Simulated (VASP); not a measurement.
Set up this calculation in VASP 6.6.1, as the native input.

| Property | Result |
| --- | --- |
| Task | relaxation of cell and atoms |
| Functional | PBEsol |
| Potentials or basis | VASP PAW PBE potentials, release 64 (Ir) |
| Cutoff | 500 eV |
| k mesh | 20 × 20 × 20 |
| Occupations | fermi-dirac, width 0.1 eV |
| Spin | no spin polarisation |
| Dipole correction | no |
| Further INCAR settings | ALGO = Normal; EDIFF = 1e-07; IBRION = 2; EDIFFG = -0.002; NSW = 100; ISIF = 3 |

The structure of Ir lies in POSCAR:

```
Ir
1.0
    0.0000000000      1.9156000000      1.9156000000
    1.9156000000      0.0000000000      1.9156000000
    1.9156000000      1.9156000000      0.0000000000
Ir
1
Direct
    0.0000000000      0.0000000000      0.0000000000
```

These files were run (other wordings do the same):

INCAR

```
SYSTEM = Ir
ALGO = Normal
EDIFF = 1E-7
EDIFFG = -0.002
ENCUT = 500
GGA = PS
GGA_COMPAT = .False.
IBRION = 2
ISIF = 3
ISMEAR = -1
LASPH = .True.
LCHARG = .False.
LREAL = .False.
LWAVE = .False.
NELM = 120
NELMIN = 4
NSW = 100
PREC = Accurate
SIGMA = 0.1
```

KPOINTS

```
k-points
0
Gamma
  20 20 20
  0 0 0
```

Potentials or basis: VASP PAW PBE potentials, release 64 (Ir).

Run with:

```console
$ cat potpaw_PBE.64/Ir/POTCAR > POTCAR
$ mpirun -np 1 vasp_std > vasp.out
```

Results of the run:

```yaml
Relaxed_volume: 14.09 Å³/atom
Relaxed_cell: a = 2.711 Å, b = 2.711 Å, c = 2.711 Å, α = 60.00°, β = 60.00°, γ = 60.00°
Space_group_after_relaxing_to_0.1_Å: Fm-3m (No. 225)
Energy_gained_by_relaxing: 0.1 meV/atom
Ionic_steps: 3
Pressure_after_relaxing: 0.0 GPa
Band_gap_on_the_k_mesh: zero (an odd number of electrons rules out a gap without spin polarisation)
```

Caveat: the PAW data sets were made with another functional, which shifts forces and pressure a little; spin-orbit coupling is left out, which moves the levels of the heavy elements.

It took 32 s on 1 thread of Intel(R) Xeon(R) Platinum 8488C (Sapphire Rapids) (shared host), peak memory 0.15 GiB.
